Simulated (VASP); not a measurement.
# ScIn4 (Pm-3m) in VASP: notebook, part 2 of 2

VASP 6.6.1. Earlier steps stand in the parts before.

**5. Single point, PBE, collinear spin**

INCAR reads:

```
SYSTEM = ScIn4
ALGO = Normal
EDIFF = 1E-6
ENCUT = 520
GGA = PE
ISIF = 2
ISMEAR = 0
ISPIN = 2
LASPH = .TRUE.
LCHARG = .FALSE.
LMAXMIX = 4
LORBIT = 11
LREAL = .FALSE.
LWAVE = .FALSE.
MAGMOM = 1 0 0 0 0
NBANDS = 44
NELM = 150
PREC = Accurate
SIGMA = 0.1
```

KPOINTS reads:

```
k-points
0
G
  4 4 4
  0 0 0
```

POSCAR reads:

```
ScIn4
1.0
    5.5016952774      0.0000000000      0.0000000000
    0.0000000000      5.5016952774      0.0000000000
    0.0000000000      0.0000000000      5.5016952774
Sc In
1 4
Direct
    0.5000000000      0.5000000000      0.5000000000
    0.5000000000      0.0000000000      0.0000000000
    0.0000000000      0.5000000000      0.0000000000
    0.0000000000      0.0000000000      0.5000000000
    0.0000000000      0.0000000000      0.0000000000
```

Potentials or basis: VASP PAW PBE potentials, release 64 (Sc_sv, In_d).

Launch:

```console
cat potpaw_PBE.64/Sc_sv/POTCAR potpaw_PBE.64/In_d/POTCAR > POTCAR
mpirun -np 1 vasp_std > vasp.out
```

OUTCAR:

```text
SYSTEM = ScIn4
   EDIFF = 1E-6
   ENCUT = 520
   GGA = PE
   ISIF = 2
   ISMEAR = 0
   ISPIN = 2
   LASPH = .TRUE.
   LORBIT = 11
   LREAL = .FALSE.
   NELM = 150
   PREC = Accurate

 ion  position               nearest neighbor table
   1  0.500  0.500  0.500-
   2  0.500  0.000  0.000-   5 2.75   5 2.75   3 3.89   4 3.89   3 3.89   3 3.89   4 3.89   4 3.89
                             4 3.89   3 3.89
   3  0.000  0.500  0.000-   5 2.75   5 2.75   2 3.89   4 3.89   2 3.89   4 3.89   4 3.89   4 3.89
                             2 3.89   2 3.89
   4  0.000  0.000  0.500-   5 2.75   5 2.75   2 3.89   2 3.89   3 3.89   3 3.89   3 3.89   3 3.89
                             2 3.89   2 3.89
   5  0.000  0.000  0.000-   2 2.75   3 2.75   4 2.75   4 2.75   3 2.75   2 2.75
[... 1143 lines left out ...]
 -----------------------------------------------------------------------------------
      2.75085      2.75085      2.75085         0.000000      0.000000      0.000000
      2.75085      0.00000      0.00000         0.000000      0.000000      0.000000
      0.00000      2.75085      0.00000         0.000000      0.000000      0.000000
      0.00000      0.00000      2.75085         0.000000      0.000000      0.000000
      0.00000      0.00000      0.00000         0.000000      0.000000      0.000000
 -----------------------------------------------------------------------------------
    total drift:                                0.000000      0.000000     -0.000000

  FREE ENERGIE OF THE ION-ELECTRON SYSTEM (eV)
  ---------------------------------------------------
  free  energy   TOTEN  =       -13.4686761662 eV

  energy  without entropy=      -13.4334198600  energy(sigma->0) =      -13.45104801

 total charge

# of ion       s       p       d       tot
------------------------------------------
    1        2.192   5.989   0.939   9.120
    2        1.003   0.520   9.839  11.361
    3        1.003   0.520   9.839  11.361
    4        1.003   0.520   9.839  11.361
    5        0.956   0.781   9.876  11.614
--------------------------------------------------
tot          6.156   8.330  40.331  54.818

 magnetization (x)

# of ion       s       p       d       tot
------------------------------------------
    1        0.020   0.004   0.506   0.530
    2        0.010   0.024   0.002   0.036
    3        0.010   0.024   0.002   0.036
    4        0.010   0.024   0.002   0.036
    5        0.016   0.013   0.005   0.033
--------------------------------------------------
tot          0.065   0.090   0.518   0.672
```

OSZICAR:

```text
N       E                     dE             d eps       ncg     rms          rms(c)
DAV:   1     0.744620494605E+03    0.74462E+03   -0.28761E+04  1764   0.174E+03
DAV:   2     0.738198436636E+02   -0.67080E+03   -0.65557E+03  1792   0.510E+02
DAV:   3    -0.112960992149E+02   -0.85116E+02   -0.82944E+02  2032   0.208E+02
DAV:   4    -0.157857615389E+02   -0.44897E+01   -0.44116E+01  2272   0.518E+01
DAV:   5    -0.160698000634E+02   -0.28404E+00   -0.28383E+00  3012   0.129E+01    0.102E+01
DAV:   6    -0.138952707477E+02    0.21745E+01   -0.50369E+00  2352   0.129E+01    0.631E+00
DAV:   7    -0.137342205123E+02    0.16105E+00   -0.34598E+00  2172   0.119E+01    0.367E+00
DAV:   8    -0.134799793549E+02    0.25424E+00   -0.61711E-01  2172   0.452E+00    0.127E+00
DAV:   9    -0.134608778897E+02    0.19101E-01   -0.67346E-02  2332   0.150E+00    0.595E-01
DAV:  10    -0.134641046001E+02   -0.32267E-02   -0.11608E-02  2636   0.759E-01    0.385E-01
DAV:  11    -0.134632297521E+02    0.87485E-03   -0.59122E-03  2280   0.518E-01    0.280E-01
DAV:  12    -0.134648230160E+02   -0.15933E-02   -0.88090E-04  2384   0.171E-01    0.191E-01
DAV:  13    -0.134672359606E+02   -0.24129E-02   -0.18315E-03  2220   0.188E-01    0.110E-01
DAV:  14    -0.134683873214E+02   -0.11514E-02   -0.14289E-03  2168   0.125E-01    0.115E-01
DAV:  15    -0.134686586380E+02   -0.27132E-03   -0.58124E-04  2504   0.118E-01    0.453E-02
DAV:  16    -0.134686704328E+02   -0.11795E-04   -0.17425E-04  2348   0.815E-02    0.185E-02
DAV:  17    -0.134686760107E+02   -0.55779E-05   -0.29524E-05  2216   0.415E-02    0.754E-03
DAV:  18    -0.134686761662E+02   -0.15553E-06   -0.20579E-06  1500   0.134E-02
   1 F= -.13468676E+02 E0= -.13451048E+02  d E =-.352563E-01  mag=     1.0898
```

Wall time 2 min (1 thread of Intel Xeon 6975P-C (Granite Rapids), shared host); peak memory 0.36 GiB.

What came out:

```
Free energy                                           : -13.4687 eV
Pressure                                              : 0.3 GPa
Net moment                                            : 1.09 μB per cell
Site moments                                          : Sc +0.53; In +0.04, +0.03 (each value once) μB
Valence electrons inside the program's atomic spheres : Sc 9.12; In 11.36, 11.61 (each value once)
```

Levels at points of the mesh, in eV from the Fermi level:
Spin up:
```
           k point  band 29  band 30  band 31  band 32  band 33  band 34  band 35  band 36
(0.00, 0.00, 0.00)    -2.96    -2.96    -1.88     0.33     0.33     0.33     0.54     0.54
(0.50, 0.00, 0.00)    -2.54    -1.79    -0.66    -0.55     0.31     0.31     0.34     0.34
(0.50, 0.50, 0.00)    -2.43    -1.91    -0.44    -0.44     0.43     0.53     0.61     0.61
(0.50, 0.50, 0.50)    -1.98    -1.98    -1.98    -0.41     0.60     0.60     0.62     0.62
```
Spin down:
```tsv
k point	band 27	band 28	band 29	band 30	band 31	band 32	band 33	band 34	band 35	band 36
(0.00, 0.00, 0.00)	-3.62	-2.89	-2.89	-2.89	-1.69	0.85	0.85	0.85	0.91	0.91
(0.50, 0.00, 0.00)	-3.37	-2.46	-2.46	-1.71	-0.41	-0.30	0.46	0.46	0.78	0.78
(0.50, 0.50, 0.00)	-5.91	-2.58	-2.35	-1.86	-0.10	-0.10	0.75	0.75	0.83	0.93
(0.50, 0.50, 0.50)	-5.64	-5.64	-1.85	-1.85	-1.85	-0.02	1.02	1.02	1.15	1.15
```

Caveat: a moment this small can come from the mesh or the smearing; spin-orbit coupling is left out, which moves the levels of the heavy elements.

**6. Overview**

| task | spin | cell | cutoff (eV) | gap on the mesh (eV) | pressure (GPa) |
| --- | --- | --- | --- | --- | --- |
| single point | off | a = 5.502 Å, 5 atoms | 520 | none | 0.2 |
| single point | off | a = 5.685 Å, 5 atoms | 520 | none | -2.0 |
| relaxation of cell and atoms | off | relaxed from a = 5.685 Å, 5 atoms | 600 | none | 0.0 |
| single point | collinear | a = 5.502 Å, 5 atoms | 520 | none | 0.3 |

Alike in all rows: level PBE; potentials or basis VASP PAW PBE potentials, release 64 (Sc_sv, In_d); k mesh 4 × 4 × 4; smearing gaussian 0.1 eV.

Caveats: spin-orbit coupling is left out, which moves the levels of the heavy elements; a moment this small can come from the mesh or the smearing (at least some runs).

Absolute energies hang on the potentials; compare differences alone.
